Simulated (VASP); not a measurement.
# Si3B5 (F-43m) in VASP: single point with PBE

Aim: the single point of Si3B5 with PBE.

Everything below comes from runs of VASP 6.6.1. Logs are shortened: lines on timing, memory, paths and dates and some standing lists are left out, and cuts for length are marked.

### Step 1. The cell of the first run

The structure is cubic, space group F-43m (No. 216). Conventional cell: a = 8.026 Å, b = 8.026 Å, c = 8.026 Å, α = 90.00°, β = 90.00°, γ = 90.00°. Within 4.4 Å of Si (site symmetry -43m) lie 18 B at 3.36 to 4.01 Å and 8 Si at 3.48 Å. Si (site symmetry -43m) has 4 B at 1.91 Å within 2.5 Å. Si (site symmetry -43m) has 16 B at 3.30 to 3.48 Å and 10 Si at 3.48 to 4.01 Å within 4.3 Å. Within 2.1 Å of B (site symmetry 3m) lie 1 B at 1.57 Å and 1 Si at 1.91 Å. Within 2.1 Å of B (site symmetry -43m) lie 4 B at 1.57 Å.

The cell was generated, and may not be a known phase.

### Step 2. Single point, PBE

The input, INCAR:

```
  PREC = Accurate
  ENCUT = 500
  EDIFF = 1E-6
  ISMEAR = 0
  SIGMA = 0.2
  LREAL = F
  LASPH = T
  NELM = 120
  ALGO = Normal
  ISIF = 2
  LWAVE = F
  LCHARG = T
  GGA = PE
  LELF = T
  LVHAR = T
  NBANDS = 24
  GGA_COMPAT = F
```

The input, KPOINTS:

```
Automatic mesh
0
Gamma
  4 4 4
```

The input, POSCAR:

```
Si3B5
1.0
    0.0000000000      4.0131126972      4.0131126972
    4.0131126972      0.0000000000      4.0131126972
    4.0131126972      4.0131126972      0.0000000000
Si B
3 5
Direct
    0.0000000000      0.0000000000      0.0000000000
    0.2500000000      0.2500000000      0.2500000000
    0.7500000000      0.7500000000      0.7500000000
    0.3873340867      0.3873340867      0.3873340867
    0.3873340867      0.3873340867      0.8379977398
    0.3873340867      0.8379977398      0.3873340867
    0.8379977398      0.3873340867      0.3873340867
    0.5000000000      0.5000000000      0.5000000000
```

Potentials or basis: VASP PAW PBE potentials, release 64 (Si, B).

Run with:

```console
> cat potpaw_PBE.64/Si/POTCAR potpaw_PBE.64/B/POTCAR > POTCAR
> mpirun -np 1 vasp_std > vasp.out
```

OUTCAR:

```text
PREC = Accurate
   ENCUT = 500
   EDIFF = 1E-6
   ISMEAR = 0
   LREAL = F
   LASPH = T
   NELM = 120
   ISIF = 2
   GGA = PE

 ion  position               nearest neighbor table
   1  0.000  0.000  0.000-
   2  0.250  0.250  0.250-   4 1.91   5 1.91   6 1.91   7 1.91
   3  0.750  0.750  0.750-
   4  0.387  0.387  0.387-   8 1.57   2 1.91
   5  0.387  0.387  0.838-   8 1.57   2 1.91
   6  0.387  0.838  0.387-   8 1.57   2 1.91
   7  0.838  0.387  0.387-   8 1.57   2 1.91
   8  0.500  0.500  0.500-   5 1.57   6 1.57   7 1.57   4 1.57

  LATTYP: Found a face centered cubic cell.
 ALAT       =     8.0262253944

  Lattice vectors:

 A1 = (   0.0000000000,   4.0131126972,   4.0131126972)
 A2 = (   4.0131126972,   0.0000000000,   4.0131126972)
 A3 = (   4.0131126972,   4.0131126972,   0.0000000000)

Analysis of symmetry for initial positions (statically):
=====================================================================
 Subroutine PRICEL returns:
 Original cell was already a primitive cell.

 Routine SETGRP: Setting up the symmetry group for a
 face centered cubic supercell.

 Subroutine GETGRP returns: Found 24 space group operations
 (whereof 24 operations were pure point group operations)
 out of a pool of 48 trial point group operations.

The static configuration has the point symmetry T_d .

Analysis of symmetry for dynamics (positions and initial velocities):
=====================================================================
 Subroutine PRICEL returns:
 Original cell was already a primitive cell.

 Routine SETGRP: Setting up the symmetry group for a
 face centered cubic supercell.

 Subroutine GETGRP returns: Found 24 space group operations
 (whereof 24 operations were pure point group operations)
 out of a pool of 48 trial point group operations.

The dynamic configuration has the point symmetry T_d .

 Subroutine INISYM returns: Found 24 space group operations
 (whereof 24 operations are pure point group operations),
 and found     1 'primitive' translations

----------------------------------------------------------------------------------------

                                     Primitive cell

  volume of cell :     129.2630

  direct lattice vectors                    reciprocal lattice vectors
     0.000000000  4.013112697  4.013112697    -0.124591567  0.124591567  0.124591567
     4.013112697  0.000000000  4.013112697     0.124591567 -0.124591567  0.124591567
     4.013112697  4.013112697  0.000000000     0.124591567  0.124591567 -0.124591567

  length of vectors
     5.675398404  5.675398404  5.675398404     0.215798924  0.215798924  0.215798924

  position of ions in fractional coordinates (direct lattice)
     0.000000000  0.000000000  0.000000000
     0.250000000  0.250000000  0.250000000
     0.750000000  0.750000000  0.750000000
     0.387334087  0.387334087  0.387334087
     0.387334087  0.387334087  0.837997740
     0.387334087  0.837997740  0.387334087
     0.837997740  0.387334087  0.387334087
     0.500000000  0.500000000  0.500000000

  ion indices of the primitive-cell ions
   primitive index   ion index
                 1           1
                 2           2
                 3           3
                 4           4
                 5           5
                 6           6
                 7           7
                 8           8

----------------------------------------------------------------------------------------

 KPOINTS: Automatic mesh

Automatic generation of k-mesh.
 Grid dimensions read from file:
 generate k-points for:    4    4    4

 Generating k-lattice:

  Cartesian coordinates                     Fractional coordinates (reciprocal lattice)
    -0.031147892  0.031147892  0.031147892     0.250000000  0.000000000  0.000000000
     0.031147892 -0.031147892  0.031147892     0.000000000  0.250000000  0.000000000
     0.031147892  0.031147892 -0.031147892     0.000000000  0.000000000  0.250000000

  Length of vectors
     0.053949731  0.053949731  0.053949731

  Shift w.r.t. Gamma in fractional coordinates (k-lattice)
     0.000000000  0.000000000  0.000000000

 Subroutine IBZKPT returns following result:
 ===========================================

 Found      8 irreducible k-points:

 Following reciprocal coordinates:
            Coordinates               Weight
  0.000000  0.000000  0.000000      1.000000
  0.250000  0.000000  0.000000      8.000000
  0.500000  0.000000  0.000000      4.000000
  0.250000  0.250000  0.000000      6.000000
  0.500000  0.250000  0.000000     24.000000
 -0.250000  0.250000  0.000000     12.000000
  0.500000  0.500000  0.000000      3.000000
 -0.250000  0.500000  0.250000      6.000000
   k-points           NKPTS =      8   k-points in BZ     NKDIM =      8   number of bands    NBANDS=     24
   number of dos      NEDOS =    301   number of ions     NIONS =      8
   total plane-waves  NPLWV =  74088
   dimension x,y,z NGX =    42 NGY =   42 NGZ =   42
   dimension x,y,z NGXF=    84 NGYF=   84 NGZF=   84
   ions per type =               3   5
   NGX,Y,Z   is equivalent  to a cutoff of  12.30, 12.30, 12.30 a.u.
   NGXF,Y,Z  is equivalent  to a cutoff of  24.61, 24.61, 24.61 a.u.
 SYSTEM =  unknown system
   PREC   = accura    normal or accurate (medium, high low for compatibility)
   ISTART =      0    job   : 0-new  1-cont  2-samecut
   ICHARG =      2    charge: 1-file 2-atom 10-const
   ISPIN  =      1    spin polarized calculation?
   LNONCOLLINEAR =      F non collinear calculations
   LSORBIT =      F    spin-orbit coupling
   LASPH  =      T    aspherical Exc in radial PAW
   ENCUT  =  500.0 eV  36.75 Ry    6.06 a.u.  10.35 10.35 10.35*2*pi/ulx,y,z
   NELM   =    120;   NELMIN=  2; NELMDL= -5     # of ELM steps
   EDIFF  = 0.1E-05   stopping-criterion for ELM
   LREAL  =      F    real-space projection
   EDIFFG = 0.1E-04   stopping-criterion for IOM
   NSW    =      0    number of steps for IOM
   IBRION =     -1    ionic relax: 0-MD 1-quasi-New 2-CG
   NFREE  =      0    steps in history (QN), initial steepest desc. (CG)
   ISIF   =      2    stress and relaxation
   ISYM   =      2    0-nonsym 1-usesym 2-fastsym
   POTIM  = 0.5000    time-step for ionic-motion
   TEBEG  =    0.0;   TEEND  =   0.0 temperature during run
   PSTRESS=    0.0 pullay stress
   NELECT =      27.0000    total number of electrons
   NUPDOWN=      -1.0000    fix difference up-down
   EMIN   =  10.00;   EMAX   =-10.00  energy-range for DOS
   EFERMI =   0.00;   METHOD = LEGACY
   ISMEAR =     0;   SIGMA  =   0.20  broadening in eV -4-tet -1-fermi 0-gaus
   EFERMI_NEDOS =   21; number of points for ismear=-14 and -15
   IALGO  =     38    algorithm
   IMIX   =      4    mixing-type and parameters
     AMIX     =   0.40;   BMIX     =  1.00
     AMIX_MAG =   1.60;   BMIX_MAG =  1.00
  volume/ion in A,a.u.               =      16.16       109.04
  Fermi-wavevector in a.u.,A,eV,Ry     =   0.971340  1.835567 12.837123  0.943502
  Thomas-Fermi vector in A             =   2.101549
   LORBIT       =      0    0 simple, 1 ext, 2 COOP (PROOUT), +10 PAW based schemes
   GGA     = PE    functional components
   LHFCALC =     F    Hartree Fock is set to
   AEXX    =    0.0000 exact exchange contribution
   IVDW    =     0    specifies the selected vdW correction
   LEPSILON=     F    determine dielectric tensor
   LRPA    =     F    only Hartree local field effects (RPA)
 non-spin polarized calculation
 Gauss-broadening in eV      SIGMA  =   0.20
  energy-cutoff  :      500.00
  volume of cell :      129.26
 maximum number of plane-waves:      3306
 NGX is ok and might be reduce to    42

 number of electron      27.0000000 magnetization

 Free energy of the ion-electron system (eV)
  ---------------------------------------------------
  ext. energy  EPLUGINS =         0.00000000
  ---------------------------------------------------
  free energy    TOTEN  =       -37.78424124 eV

  energy without entropy =      -37.68950403  energy(sigma->0) =      -37.73687263

 E-fermi :   3.7643     XC(G=0):  -9.3487

 val. band max:        3.7273643634   @ k =   0.2500   0.2500   0.0000
 cond. band min:       3.8030563819   @ k =   0.5000   0.5000   0.0000
 fundamental gap:      0.0756920184
 Fermi energy:         3.7642926226

 k-point     1 :       0.0000    0.0000    0.0000
  band No.  band energies     occupation
      1      -8.3127      2.00000
      2      -5.4599      2.00000
      3      -3.0570      2.00000
      4      -2.7530      2.00000
      5      -2.7530      2.00000
      6      -2.7530      2.00000
[... 16 lines left out ...]
     23       8.4962      0.00000
     24       8.4962      0.00000

 k-point     2 :       0.2500    0.0000    0.0000
  band No.  band energies     occupation
      1      -8.0619      2.00000
      2      -5.9117      2.00000
      3      -3.7065      2.00000
      4      -2.9171      2.00000
      5      -2.9171      2.00000
      6      -2.2073      2.00000
[... 16 lines left out ...]
     23       8.1296      0.00000
     24       8.1296      0.00000

 k-point     3 :       0.5000    0.0000    0.0000
  band No.  band energies     occupation
      1      -7.6613      2.00000
      2      -6.4926      2.00000
      3      -4.1156      2.00000
      4      -3.0419      2.00000
      5      -3.0419      2.00000
      6      -2.1141      2.00000
[... 16 lines left out ...]
     23       7.4988      0.00000
     24       7.9032      0.00000
[... 82 lines left out ...]
 k-point     7 :       0.5000    0.5000    0.0000
  band No.  band energies     occupation
      1      -7.3230      2.00000
      2      -6.7796      2.00000
      3      -3.5048      2.00000
      4      -3.4676      2.00000
      5      -3.4676      2.00000
      6      -3.4069      2.00000
[... 16 lines left out ...]
     23       7.0520      0.00000
     24       7.0520      0.00000

 k-point     8 :      -0.2500    0.5000    0.2500
  band No.  band energies     occupation
      1      -7.3101      2.00000
      2      -6.7521      2.00000
      3      -4.2259      2.00000
      4      -4.1145      2.00000
      5      -2.1566      2.00000
      6      -2.0444      2.00000
[... 16 lines left out ...]
     23       6.9212      0.00000
     24       6.9878      0.00000

------------------------ aborting loop because EDIFF is reached ----------------------------------------

  FORCE on cell =-STRESS in cart. coord.  units (eV):
  Direction    XX          YY          ZZ          XY          YZ          ZX
  --------------------------------------------------------------------------------------
  -------------------------------------------------------------------------------------
  Total        0.2125239      0.2125239      0.2125239     -0.0000000      0.0000000      0.0000000
  in kB        2.6341736      2.6341736      2.6341736     -0.0000000      0.0000000      0.0000000
  external PRESSURE =       2.6341736 kB  Pullay stress =       0.0000000 kB

 VOLUME and BASIS-vectors are now :
 -----------------------------------------------------------------------------
  energy-cutoff  :      500.00
  volume of cell :      129.26
      direct lattice vectors                 reciprocal lattice vectors
     0.000000000  4.013112697  4.013112697    -0.124591567  0.124591567  0.124591567
     4.013112697  0.000000000  4.013112697     0.124591567 -0.124591567  0.124591567
     4.013112697  4.013112697  0.000000000     0.124591567  0.124591567 -0.124591567

 POSITION                                       TOTAL-FORCE (eV/Angst)
 -----------------------------------------------------------------------------------
      0.00000      0.00000      0.00000        -0.000000     -0.000000     -0.000000
      2.00656      2.00656      2.00656        -0.000000     -0.000000     -0.000000
      6.01967      6.01967      6.01967        -0.000000     -0.000000     -0.000000
      3.10883      3.10883      3.10883        -0.011687     -0.011687     -0.011687
      4.91739      4.91739      3.10883         0.011687      0.011687     -0.011687
      4.91739      3.10883      4.91739         0.011687     -0.011687      0.011687
      3.10883      4.91739      4.91739        -0.011687      0.011687      0.011687
      4.01311      4.01311      4.01311        -0.000000     -0.000000     -0.000000
 -----------------------------------------------------------------------------------
    total drift:                               -0.000000     -0.000000     -0.000000

  FREE ENERGIE OF THE ION-ELECTRON SYSTEM (eV)
  ---------------------------------------------------
  free  energy   TOTEN  =       -37.7842412370 eV

  energy  without entropy=      -37.6895040311  energy(sigma->0) =      -37.73687263
```

Run time: 29 s. Hardware: 1 thread of Intel Xeon 8481C, shared host; peak memory 0.25 GiB.

What came out:

```
Free energy            : -37.7842 eV
Pressure               : 0.3 GPa
Largest force          : 0.020 eV/Å
Band gap on the k mesh : zero (an odd number of electrons rules out a gap without spin polarisation)
```

Forces on the atoms (eV/Å):
```
Si   0.000  0.000  0.000
Si   0.000  0.000  0.000
Si   0.000  0.000  0.000
B   -0.012 -0.012 -0.012
B    0.012  0.012 -0.012
B    0.012 -0.012  0.012
B   -0.012  0.012  0.012
B    0.000  0.000  0.000
```

Caveat: an odd number of electrons without spin polarisation forces a metal; a magnetic or distorted state may lie lower.

The gap in the log of VASP goes by the Fermi energy; the results here count the filled bands.